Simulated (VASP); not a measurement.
# Si (P6_3/mmc) in VASP: single point with LDA

Aim: the single point of Si with LDA.

Program: VASP 6.6.1. These are calculated values, not measurements. Logs are shortened: lines on timing, memory, paths and dates and some standing lists are left out, and cuts for length are marked.

## 1. The cell of the first run

The structure is hexagonal, space group P6_3/mmc (No. 194). Conventional cell: a = 2.444 Å, b = 2.444 Å, c = 4.152 Å, α = 90.00°, β = 90.00°, γ = 120.00°. Within 3.2 Å of Si (site symmetry -6m2) lie 12 Si at 2.44 to 2.51 Å.

This isn't the form of Si at room conditions, which is diamond.

## 2. Single point, LDA

INCAR reads:

```
SYSTEM = Si
  ALGO = Normal
  EDIFF = 1E-6
  ENCUT = 500
  GGA_COMPAT = .False.
  ISIF = 2
  ISMEAR = 1
  LASPH = .True.
  LCHARG = .False.
  LREAL = .False.
  LWAVE = .False.
  NBANDS = 46
  NELM = 120
  PREC = Accurate
  SIGMA = 0.05
```

KPOINTS reads:

```
k-points
0
Gamma
  3 3 2
  0 0 0
```

POSCAR reads:

```
Si
1.0
    4.8880000036      0.0000000000      0.0000000000
   -2.4440000018      4.2331321768      0.0000000000
    0.0000000000      0.0000000000      8.3040000000
Si
16
Direct
    0.1666666667      0.3333333333      0.1250000000
    0.3333333333      0.1666666667      0.3750000000
    0.1666666667      0.3333333333      0.6250000000
    0.3333333333      0.1666666667      0.8750000000
    0.1666666667      0.8333333333      0.1250000000
    0.3333333333      0.6666666667      0.3750000000
    0.1666666667      0.8333333333      0.6250000000
    0.3333333333      0.6666666667      0.8750000000
    0.6666666667      0.3333333333      0.1250000000
    0.8333333333      0.1666666667      0.3750000000
    0.6666666667      0.3333333333      0.6250000000
    0.8333333333      0.1666666667      0.8750000000
    0.6666666667      0.8333333333      0.1250000000
    0.8333333333      0.6666666667      0.3750000000
    0.6666666667      0.8333333333      0.6250000000
    0.8333333333      0.6666666667      0.8750000000
```

Potentials or basis: VASP PAW LDA potentials, release 64 (Si).

Launch:

```bash
cat potpaw_LDA.64/Si/POTCAR > POTCAR
mpirun -np 1 vasp_std > vasp.out
```

OUTCAR:

```text
SYSTEM = Si
   EDIFF = 1E-6
   ENCUT = 500
   ISIF = 2
   ISMEAR = 1
   LASPH = .True.
   LREAL = .False.
   NELM = 120
   PREC = Accurate

 ion  position               nearest neighbor table
   1  0.167  0.333  0.125-   5 2.44  13 2.44   5 2.44  13 2.44   9 2.44   9 2.44   2 2.51   4 2.51
                             8 2.51   6 2.51  10 2.51  12 2.51
   2  0.333  0.167  0.375-   6 2.44  14 2.44   6 2.44  14 2.44  10 2.44  10 2.44   1 2.51   3 2.51
                             7 2.51   5 2.51   9 2.51  11 2.51
   3  0.167  0.333  0.625-   7 2.44  15 2.44   7 2.44  15 2.44  11 2.44  11 2.44   2 2.51   4 2.51
                             8 2.51   6 2.51  10 2.51  12 2.51
   4  0.333  0.167  0.875-   8 2.44  16 2.44   8 2.44  16 2.44  12 2.44  12 2.44   1 2.51   3 2.51
                             5 2.51   7 2.51  11 2.51   9 2.51
   5  0.167  0.833  0.125-   1 2.44   9 2.44   1 2.44   9 2.44  13 2.44  13 2.44   8 2.51   6 2.51
                             4 2.51   2 2.51  16 2.51  14 2.51
   6  0.333  0.667  0.375-   2 2.44  10 2.44   2 2.44  10 2.44  14 2.44  14 2.44   7 2.51   5 2.51
                             3 2.51   1 2.51  15 2.51  13 2.51
   7  0.167  0.833  0.625-   3 2.44  11 2.44   3 2.44  11 2.44  15 2.44  15 2.44   8 2.51   6 2.51
                             4 2.51   2 2.51  16 2.51  14 2.51
   8  0.333  0.667  0.875-   4 2.44  12 2.44   4 2.44  12 2.44  16 2.44  16 2.44   7 2.51   5 2.51
                             1 2.51   3 2.51  13 2.51  15 2.51
   9  0.667  0.333  0.125-   5 2.44  13 2.44  13 2.44   5 2.44   1 2.44   1 2.44  10 2.51  12 2.51
                            16 2.51  14 2.51   4 2.51   2 2.51
  10  0.833  0.167  0.375-   6 2.44  14 2.44  14 2.44   6 2.44   2 2.44   2 2.44   9 2.51  11 2.51
                            15 2.51  13 2.51   3 2.51   1 2.51
  11  0.667  0.333  0.625-   7 2.44  15 2.44  15 2.44   7 2.44   3 2.44   3 2.44  10 2.51  12 2.51
                            16 2.51  14 2.51   4 2.51   2 2.51
[... 15 lines left out ...]
  Lattice vectors:

 A1 = (   4.8880000036,   0.0000000000,   0.0000000000)
 A2 = (  -2.4440000018,   4.2331321768,   0.0000000000)
 A3 = (   0.0000000000,   0.0000000000,   8.3040000000)

Analysis of symmetry for initial positions (statically):
=====================================================================
 Subroutine PRICEL returns following result:

  LATTYP: Found a hexagonal cell.
 ALAT       =     2.4440000018
 C/A-ratio  =     1.6988543359

  Lattice vectors:

 A1 = (   2.4440000018,   0.0000000000,   0.0000000000)
 A2 = (  -1.2220000009,   2.1165660884,   0.0000000000)
 A3 = (   0.0000000000,   0.0000000000,   4.1520000000)

   8 primitive cells build up your supercell.

 Routine SETGRP: Setting up the symmetry group for a
 hexagonal supercell.

 Subroutine GETGRP returns: Found 24 space group operations
 (whereof 12 operations were pure point group operations)
 out of a pool of 24 trial point group operations.

The static configuration has the point symmetry D_3d.
 The point group associated with its full space group is D_6h.

Analysis of symmetry for dynamics (positions and initial velocities):
=====================================================================
 Subroutine PRICEL returns following result:

  LATTYP: Found a hexagonal cell.
 ALAT       =     2.4440000018
 C/A-ratio  =     1.6988543359

  Lattice vectors:

 A1 = (   2.4440000018,   0.0000000000,   0.0000000000)
 A2 = (  -1.2220000009,   2.1165660884,   0.0000000000)
 A3 = (   0.0000000000,   0.0000000000,   4.1520000000)

   8 primitive cells build up your supercell.

 Routine SETGRP: Setting up the symmetry group for a
 hexagonal supercell.

 Subroutine GETGRP returns: Found 24 space group operations
 (whereof 12 operations were pure point group operations)
 out of a pool of 24 trial point group operations.

The dynamic configuration has the point symmetry D_3d.
 The point group associated with its full space group is D_6h.

 Subroutine INISYM returns: Found 24 space group operations
 (whereof 12 operations are pure point group operations),
 and found     8 'primitive' translations

----------------------------------------------------------------------------------------

                                     Primitive cell

  volume of cell :      21.4778

  direct lattice vectors                    reciprocal lattice vectors
     2.444000002  0.000000000  0.000000000     0.409165302  0.236231698  0.000000000
    -1.222000001  2.116566088  0.000000000     0.000000000  0.472463395  0.000000000
     0.000000000  0.000000000  4.152000000     0.000000000  0.000000000  0.240847784

  length of vectors
     2.444000002  2.444000002  4.152000000     0.472463395  0.472463395  0.240847784

  position of ions in fractional coordinates (direct lattice)
     0.333333333  0.666666667  0.250000000
     0.666666667  0.333333333  0.750000000

  ion indices of the primitive-cell ions
   primitive index   ion index
                 1           1
                 2           2

----------------------------------------------------------------------------------------

 KPOINTS: k-points

Automatic generation of k-mesh.
 Grid dimensions read from file:
 generate k-points for:    3    3    2

 Generating k-lattice:

  Cartesian coordinates                     Fractional coordinates (reciprocal lattice)
     0.068194217  0.039371950  0.000000000     0.333333333  0.000000000  0.000000000
     0.000000000  0.078743899  0.000000000     0.000000000  0.333333333  0.000000000
     0.000000000  0.000000000  0.060211946     0.000000000  0.000000000  0.500000000

  Length of vectors
     0.078743899  0.078743899  0.060211946

  Shift w.r.t. Gamma in fractional coordinates (k-lattice)
     0.000000000  0.000000000  0.000000000

 Subroutine IBZKPT returns following result:
 ===========================================

 Found      6 irreducible k-points:

 Following reciprocal coordinates:
            Coordinates               Weight
  0.000000  0.000000  0.000000      1.000000
  0.333333 -0.000000  0.000000      6.000000
  0.333333  0.333333  0.000000      2.000000
  0.000000  0.000000  0.500000      1.000000
  0.333333 -0.000000  0.500000      6.000000
  0.333333  0.333333  0.500000      2.000000
   k-points           NKPTS =      6   k-points in BZ     NKDIM =      6   number of bands    NBANDS=     46
   number of dos      NEDOS =    301   number of ions     NIONS =     16
   total plane-waves  NPLWV =  82944
   dimension x,y,z NGX =    36 NGY =   36 NGZ =   64
   dimension x,y,z NGXF=    72 NGYF=   72 NGZF=  128
   ions per type =              16
   NGX,Y,Z   is equivalent  to a cutoff of  12.24, 12.24, 12.81 a.u.
   NGXF,Y,Z  is equivalent  to a cutoff of  24.49, 24.49, 25.63 a.u.
 SYSTEM =  Si
   PREC   = accura    normal or accurate (medium, high low for compatibility)
   ISTART =      0    job   : 0-new  1-cont  2-samecut
   ICHARG =      2    charge: 1-file 2-atom 10-const
   ISPIN  =      1    spin polarized calculation?
   LNONCOLLINEAR =      F non collinear calculations
   LSORBIT =      F    spin-orbit coupling
   LASPH  =      T    aspherical Exc in radial PAW
   ENCUT  =  500.0 eV  36.75 Ry    6.06 a.u.   8.91  8.91 15.14*2*pi/ulx,y,z
   NELM   =    120;   NELMIN=  2; NELMDL= -5     # of ELM steps
   EDIFF  = 0.1E-05   stopping-criterion for ELM
   LREAL  =      F    real-space projection
   EDIFFG = 0.1E-04   stopping-criterion for IOM
   NSW    =      0    number of steps for IOM
   IBRION =     -1    ionic relax: 0-MD 1-quasi-New 2-CG
   NFREE  =      0    steps in history (QN), initial steepest desc. (CG)
   ISIF   =      2    stress and relaxation
   ISYM   =      2    0-nonsym 1-usesym 2-fastsym
   POTIM  = 0.5000    time-step for ionic-motion
   TEBEG  =    0.0;   TEEND  =   0.0 temperature during run
   PSTRESS=    0.0 pullay stress
   NELECT =      64.0000    total number of electrons
   NUPDOWN=      -1.0000    fix difference up-down
   EMIN   =  10.00;   EMAX   =-10.00  energy-range for DOS
   EFERMI =   0.00;   METHOD = LEGACY
   ISMEAR =     1;   SIGMA  =   0.05  broadening in eV -4-tet -1-fermi 0-gaus
   EFERMI_NEDOS =   21; number of points for ismear=-14 and -15
   IALGO  =     38    algorithm
   IMIX   =      4    mixing-type and parameters
     AMIX     =   0.40;   BMIX     =  1.00
     AMIX_MAG =   1.60;   BMIX_MAG =  1.00
  volume/ion in A,a.u.               =      10.74        72.47
  Fermi-wavevector in a.u.,A,eV,Ry     =   1.177899  2.225906 18.877348  1.387446
  Thomas-Fermi vector in A             =   2.314237
   LORBIT       =      0    0 simple, 1 ext, 2 COOP (PROOUT), +10 PAW based schemes
   GGA     = CA    functional components
   LHFCALC =     F    Hartree Fock is set to
   AEXX    =    0.0000 exact exchange contribution
   IVDW    =     0    specifies the selected vdW correction
   LEPSILON=     F    determine dielectric tensor
   LRPA    =     F    only Hartree local field effects (RPA)
 non-spin polarized calculation
 Methfessel and Paxton  Order N= 1 SIGMA  =   0.05
  energy-cutoff  :      500.00
  volume of cell :      171.82
 maximum number of plane-waves:      4374
 NGX is ok and might be reduce to    36

 number of electron      64.0000006 magnetization

 Free energy of the ion-electron system (eV)
  ---------------------------------------------------
  ext. energy  EPLUGINS =         0.00000000
  ---------------------------------------------------
  free energy    TOTEN  =       -83.43350201 eV

  energy without entropy =      -83.43143550  energy(sigma->0) =      -83.43281317

 E-fermi :  15.1822     XC(G=0): -12.5076

 val. band max:       15.1604652733   @ k =   0.3333   0.3333   0.0000
 cond. band min:      15.4325629089   @ k =   0.3333   0.3333   0.0000
 fundamental gap:      0.2720976356
 Fermi energy:        15.1822052744

 k-point     1 :       0.0000    0.0000    0.0000
  band No.  band energies     occupation
      1      -2.8353      2.00000
      2      -0.7481      2.00000
      3      -0.7481      2.00000
      4       4.9615      2.00000
      5       4.9615      2.00000
      6       4.9615      2.00000
[... 271 lines left out ...]
     43      19.4767      0.00000
     44      19.4767      0.00000
 [bands above 44 left out]

------------------------ aborting loop because EDIFF is reached ----------------------------------------

  FORCE on cell =-STRESS in cart. coord.  units (eV):
  Direction    XX          YY          ZZ          XY          YZ          ZX
  --------------------------------------------------------------------------------------
  -------------------------------------------------------------------------------------
  Total       44.3164397     44.3164397     42.4073852      0.0000000      0.0000000      0.0000000
  in kB      413.2330781    413.2330781    395.4319081      0.0000000      0.0000000      0.0000000
  external PRESSURE =     407.2993548 kB  Pullay stress =       0.0000000 kB

 VOLUME and BASIS-vectors are now :
 -----------------------------------------------------------------------------
  energy-cutoff  :      500.00
  volume of cell :      171.82
      direct lattice vectors                 reciprocal lattice vectors
     4.888000004  0.000000000  0.000000000     0.204582651  0.118115849  0.000000000
    -2.444000002  4.233132177  0.000000000     0.000000000  0.236231698  0.000000000
     0.000000000  0.000000000  8.304000000     0.000000000  0.000000000  0.120423892

 POSITION                                       TOTAL-FORCE (eV/Angst)
 -----------------------------------------------------------------------------------
      0.00000      1.41104      1.03800         0.000000      0.000000      0.000000
      1.22200      0.70552      3.11400        -0.000000      0.000000     -0.000000
      0.00000      1.41104      5.19000        -0.000000      0.000000     -0.000000
      1.22200      0.70552      7.26600         0.000000     -0.000000      0.000000
     -1.22200      3.52761      1.03800         0.000000      0.000000     -0.000000
     -0.00000      2.82209      3.11400         0.000000     -0.000000      0.000000
[... 8 lines left out ...]
      1.22200      3.52761      5.19000        -0.000000     -0.000000      0.000000
      2.44400      2.82209      7.26600         0.000000     -0.000000      0.000000
 -----------------------------------------------------------------------------------
    total drift:                               -0.000000      0.000000      0.000000

  FREE ENERGIE OF THE ION-ELECTRON SYSTEM (eV)
  ---------------------------------------------------
  free  energy   TOTEN  =       -83.4335020076 eV

  energy  without entropy=      -83.4314355014  energy(sigma->0) =      -83.43281317
```

Wall time 73 s (1 thread of Intel Xeon 8259CL, shared host); peak memory 0.22 GiB.

What came out:

| Quantity | Value |
| --- | --- |
| Free energy | -83.4335 eV |
| Pressure | 40.7 GPa |
| Band gap on the k mesh | zero (bands 32 and 33 overlap by 3.55 eV) |

Levels at points of the mesh, in eV from the Fermi level:
| k point | band 28 | band 29 | band 30 | band 31 | band 32 | band 33 |
| --- | --- | --- | --- | --- | --- | --- |
| (0.00, 0.00, 0.00) | -2.57 | -2.57 | -1.58 | -1.58 | -1.58 | -1.56 |
| (0.00, 0.00, 0.50) | -5.49 | -5.35 | -5.35 | 2.00 | 2.00 | 2.00 |

Caveat: the k points lie up to 0.49 Å⁻¹ apart, too coarse for converged energies and pressures of a metal.

The gap in the log of VASP goes by the Fermi energy; the results here count the filled bands.